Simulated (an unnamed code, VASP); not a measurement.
# Ti3Te2Se in VASP and in the unnamed code

INCAR

```
SYSTEM = Ti3Te2Se
PREC = Accurate ; ENCUT = 500
EDIFF = 1E-7 ; ISMEAR = 0
SIGMA = 0.15 ; LREAL = .False.
LASPH = .True. ; NELM = 200
ALGO = Normal ; ISIF = 3
LWAVE = .False. ; LCHARG = .False.
ISPIN = 2 ; MAGMOM = 1 1 1 0 0 0
LORBIT = 11 ; LMAXMIX = 4
GGA = PE ; IBRION = 2
NSW = 36 ; EDIFFG = -0.08
GGA_COMPAT = .False. ; NELMIN = 4
```

Contents of KPOINTS:

```
Automatic mesh
0
Gamma
  3 3 2
  0 0 0
```

The input POSCAR:

```
Ti3Te2Se
1.0
    2.5966476700     -4.9330543200      0.0000000000
    2.5966476700      4.9330543200      0.0000000000
    0.0000000000      0.0000000000      5.4474001900
Ti Te Se
3 2 1
Direct
    0.2069406300      0.2069406300      0.5000000000
    0.7930593700      0.7930593700      0.5000000000
    0.5000000000      0.5000000000      0.0000000000
    0.0000000000      0.5000000000      0.5000000000
    0.5000000000      0.0000000000      0.5000000000
    0.0000000000      0.0000000000      0.0000000000
```

Input for the unnamed code:

```yaml
crystal:
  lattice:
    - [2.59664767, -4.93305432, 0.0]
    - [2.59664767, 4.93305432, 0.0]
    - [0.0, 0.0, 5.44740019]
  atoms:
    - { symbol: Ti, position: [0.20694063, 0.20694063, 0.5], spin: 1.0 }
    - { symbol: Ti, position: [0.79305937, 0.79305937, 0.5], spin: 1.0 }
    - { symbol: Ti, position: [0.5, 0.5, 0.0], spin: 1.0 }
    - { symbol: Te, position: [0.0, 0.5, 0.5] }
    - { symbol: Te, position: [0.5, 0.0, 0.5] }
    - { symbol: Se, position: [0.0, 0.0, 0.0] }
basis:
  ecutwfc: 420
kpoints:
  mp_grid: { grid: [3, 3, 2] }
hamiltonian:
  xc: pbe
scf:
  occupations: { method: gaussian, width: 0.15 }
  lower_state_search: "off"
output:
  forces: true
  stress: true
  eigenvalues: true
  populations: true
magnetization:
  spin_polarized: true
relax:
  adjacent_minimum: "off"
  f_tol: 0.08
  max_steps: 16
  cell: { stress_tol: 0.8 }
```

Alike in both runs: task relaxation of cell and atoms; functional PBE; k mesh 3 × 3 × 2; occupations gaussian, width 0.15 eV; collinear spin.

|  | VASP | unnamed code |
| --- | --- | --- |
| version | VASP 6.6.1 | unnamed code |
| potentials or method | VASP PAW PBE potentials, release 64 (Ti_sv, Te, Se) | scalar-relativistic, plane waves, PAW |
| plane-wave cutoff (eV) | 500 | 420 |
| valence electrons in the cell | 54 | 84 |

The unnamed code gave:

| Property | Result |
| --- | --- |
| gap on the k mesh at the Fermi level, each at its own relaxed structure (eV) | none |
| net moment per atom (μB) | 0.00 |
| relaxed volume (Å³/atom) | 24.49 |
| relaxed length of the cell vector where the two differ most in proportion (Å) | 4.389 |

Question: Estimate VASP's values.

Answer: gap on the k mesh at the Fermi level, each at its own relaxed structure (eV): none; net moment per atom (μB): 0.00; relaxed volume (Å³/atom): 24.32; relaxed length of the cell vector where the two differ most in proportion (Å): 4.368.

A gap of «none» marks a metal or a gap that the smearing closes. VASP's potentials hold 54 valence electrons a cell and the unnamed code's 84, so a difference there can come from the potentials and not from the codes. The unnamed code's warnings: seeded moment not kept.

The k mesh is coarse, so the values compare programs but aren't converged. Spin-orbit coupling is off throughout.

Run times:

- unnamed code: 9.3 min of wall time on 1 thread of an Intel Xeon at 2.5 GHz (Skylake/Cascade Lake), started by `dft run input.yaml --threads 1 --pin off --max-ram 2560MiB --backend cpu --events-out ev --progress --plain --runs-dir out`.

Each time is that of a single run on a host shared with other jobs, which can slow it. The unnamed code's time covers its whole relaxation, of 12 steps. The unnamed code was a development build. These times show the scale of the cost.
